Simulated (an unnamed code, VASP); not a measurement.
# Two plane-wave programs on Hf

```xyz
1
Lattice="0.0000 2.2635 2.2635 2.2635 0.0000 2.2635 2.2635 2.2635 0.0000" Properties=species:S:1:pos:R:3 pbc="T T T"
Hf    0.0000    0.0000    0.0000
```

Alike in both runs: task single point; functional HSE06; k mesh 6 × 6 × 6; occupations fermi-dirac, width 0.05 eV; no spin polarisation.

|  | VASP | unnamed code |
| --- | --- | --- |
| version | VASP 6.6.1 | unnamed code |
| potentials or method | VASP PAW PBE potentials, release 64 (Hf_pv) | unnamed-code PAW |
| plane-wave cutoff (eV) | 520 | 420 |
| valence electrons in the cell | 10 | 26 |

The unnamed code gave:

```
gap on the k mesh at the Fermi level (eV) : none
pressure (GPa)                            : -1.3
```

Task: What did VASP give for the same quantities?

Result: gap on the k mesh at the Fermi level (eV): none; pressure (GPa): -3.2.

A gap of «none» marks a metal or a gap that the smearing closes. VASP's potentials hold 10 valence electrons a cell and the unnamed code's 26, so a difference there can come from the potentials and not from the codes.

The k mesh is coarse, so the values compare programs but aren't converged. Spin-orbit coupling is off throughout.

Time and hardware:

|  | VASP | unnamed code |
| --- | --- | --- |
| wall time | not given | 14 s |
| run on | 1 core | 2 threads |
| processor | Intel Xeon 6975P-C (Granite Rapids) | AMD EPYC 7R13 (Zen 3) |
| GPUs | none | 1 NVIDIA H100 GPU |
| launch command | `mpirun -np 1 vasp_std > vasp.out` | not recorded |

Each time is that of a single run on a host shared with other jobs, which can slow it. A run may also have computed things that aren't shown. The unnamed code was a development build. These times show the scale of the cost.
